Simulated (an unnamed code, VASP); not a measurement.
# Two plane-wave programs on Ir

The input POSCAR:

```
Ir
1.0
    2.6952115654      0.0000000000      0.0000000000
   -1.3476057827      2.3341216842      0.0000000000
    0.0000000000      0.0000000000      4.3711972971
Ir
2
Direct
    0.3333333333      0.6666666667      0.2500000000
    0.6666666667      0.3333333333      0.7500000000
```

File INCAR.step1:

```
  ALGO = Normal
  EDIFF = 1E-5
  ENCUT = 520
  GGA = PE
  ISIF = 2
  ISMEAR = -1
  LASPH = True
  LCHARG = False
  LREAL = False
  LWAVE = True
  NBANDS = 16
  NELM = 60
  PREC = Accurate
  SIGMA = 0.05
```

Contents of INCAR.step2:

```
  ALGO = Normal
  EDIFF = 1E-6
  ENCUT = 520
  GGA = PE
  HFSCREEN = 0.2079
  ISIF = 2
  ISMEAR = -1
  ISTART = 1
  LASPH = True
  LCHARG = False
  LHFCALC = True
  LREAL = False
  LWAVE = False
  NBANDS = 16
  NELM = 60
  PREC = Accurate
  PRECFOCK = Normal
  SIGMA = 0.05
```

File KPOINTS:

```
k-points
0
Gamma
  6 6 4
```

input

```
crystal:
  lattice:
    - [2.6952115654, 0.0, 0.0]
    - [-1.3476057827, 2.3341216842, 0.0]
    - [0.0, 0.0, 4.3711972971]
  atoms:
    - { symbol: Ir, position: [0.3333333333, 0.6666666667, 0.25] }
    - { symbol: Ir, position: [0.6666666667, 0.3333333333, 0.75] }
hamiltonian:
  xc: hse06
  pseudopotentials: { kind: paw }
kpoints:
  mp_grid: { grid: [6, 6, 4] }
scf:
  occupations: { method: fermi_dirac, width: 0.05 }
output:
  forces: true
  stress: true
  eigenvalues: true
```

Alike in both runs: task single point; functional HSE06; k mesh 6 × 6 × 4; occupations fermi-dirac, width 0.05 eV; no spin polarisation.

|  | VASP | unnamed code |
| --- | --- | --- |
| version | VASP 6.6.1 | unnamed code |
| potentials or method | VASP PAW PBE potentials, release 64 (Ir) | unnamed-code PAW |
| plane-wave cutoff (eV) | 520 | 420 |
| valence electrons in the cell | 18 | 34 |

The unnamed code gave:

```
gap on the k mesh at the Fermi level (eV)                     : none
pressure (GPa)                                                : 8.2
traceless stress, the component that is largest in VASP (GPa) : -6.23
```

**Question.** Which values does VASP return?

**Answer.** gap on the k mesh at the Fermi level (eV): none; pressure (GPa): 11.0; traceless stress, the component that is largest in VASP (GPa): -6.13.

A gap of «none» marks a metal or a gap that the smearing closes. With one functional, cell and mesh, what is left measures potentials, basis and numerics. VASP's potentials hold 18 valence electrons a cell and the unnamed code's 34, so a difference there can come from the potentials and not from the codes.

The k mesh is coarse, so the values compare programs but aren't converged. Spin-orbit coupling is off throughout.

Time and hardware:

|  | VASP | unnamed code |
| --- | --- | --- |
| wall time | not given | 8.7 s |
| run on | 1 core | 2 threads |
| processor | Intel Xeon Platinum 8259CL (Skylake/Cascade Lake) | AMD EPYC 7R13 (Zen 3) |
| GPUs | none | 1 NVIDIA H100 GPU |
| launch command | `mpirun -np 1 vasp_std > vasp.out` | not recorded |

Each run was timed once on a host shared with other jobs, which can slow it. A run may also have computed things that aren't shown. The unnamed code was a development build.
